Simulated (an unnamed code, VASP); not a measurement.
CaF2: VASP beside the unnamed code

```
Ca F
1.0
     0.00000    2.62200    2.51275
     2.62200    0.00000    2.51275
     2.62200    2.62200    0.00000
Ca F
1 2
Direct
  0.00000 0.00000 0.00000
  0.25000 0.25000 0.25000
  0.75000 0.75000 0.75000
```

Change from the starting cell: strain -0.040 along x and y, -0.080 along z, atoms carried along.

Alike in both runs: task single point; functional PBE; k mesh 8 × 8 × 8; occupations gaussian, width 0.05 eV; no spin polarisation.

|  | VASP | unnamed code |
| --- | --- | --- |
| version | VASP 6.6.1 | unnamed code |
| potentials or method | VASP PAW PBE potentials, release 64 (Ca_sv, F), cutoff 600 eV | scalar-relativistic, plane waves, PAW |
| valence electrons in the cell | 24 | 24 |

The unnamed code gave:

* gap on the k mesh at the Fermi level (eV): 8.08
* least direct gap on the mesh (eV): 8.33
* pressure (GPa): 22.8
* traceless stress, the component that is largest in VASP (GPa): 4.00

Task: Which values does VASP return?

Result: gap on the k mesh at the Fermi level (eV): 8.05; least direct gap on the mesh (eV): 8.30; pressure (GPa): 23.5; traceless stress, the component that is largest in VASP (GPa): 3.96.

Time and hardware:

- unnamed code: 2.7 s of wall time on 1 thread (processor not recorded), started by `dft run input.yaml --threads 1 --pin off --max-ram 1228MiB --backend cpu --events-out ev --progress --plain --runs-dir out`.

Each run was timed once on a host shared with other jobs, which can slow it. A time includes anything else that the run computed. The unnamed code was a development build.
